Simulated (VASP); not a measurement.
Pa, 1 atom in the cell. The structure is monoclinic, space group C2/m (No. 12). The conventional cell has a = 3.210 Å, b = 5.579 Å, c = 3.210 Å, α = 90.00°, β = 119.80°, γ = 90.00°. Within 4.2 Å of Pa (site symmetry 2/m) lie 14 Pa at 3.21 to 3.94 Å. 

| Item | Value |
| --- | --- |
| Program | VASP 6.6.1 |
| Task | single point |
| Functional | revPBE |
| Potentials or basis | VASP PAW PBE potentials, release 64 (Pa) |
| Cutoff | 520 eV |
| k mesh | 21 × 21 × 18 |
| Occupations | fermi-dirac, width 0.1 eV |
| Spin | no spin polarisation |
| Dipole correction | no |
| Further INCAR settings | ALGO = Fast; EDIFF = 1e-06; NBANDS = 12 |

Potentials or basis: VASP PAW PBE potentials, release 64 (Pa).

The run is started by

```bash
$ cat potpaw_PBE.64/Pa/POTCAR > POTCAR
$ mpirun -np 1 vasp_std > vasp.out
```

Hardware: 1 thread of Intel(R) Xeon(R) Platinum 8559C (Emerald Rapids) (shared host).

Problem. Estimate the wall time of this run.

Solution. It took 10 min on 1 thread of Intel(R) Xeon(R) Platinum 8559C (Emerald Rapids), with other jobs on the host, peak memory 0.85 GiB. Counts: scf iterations 30, k points 2090.
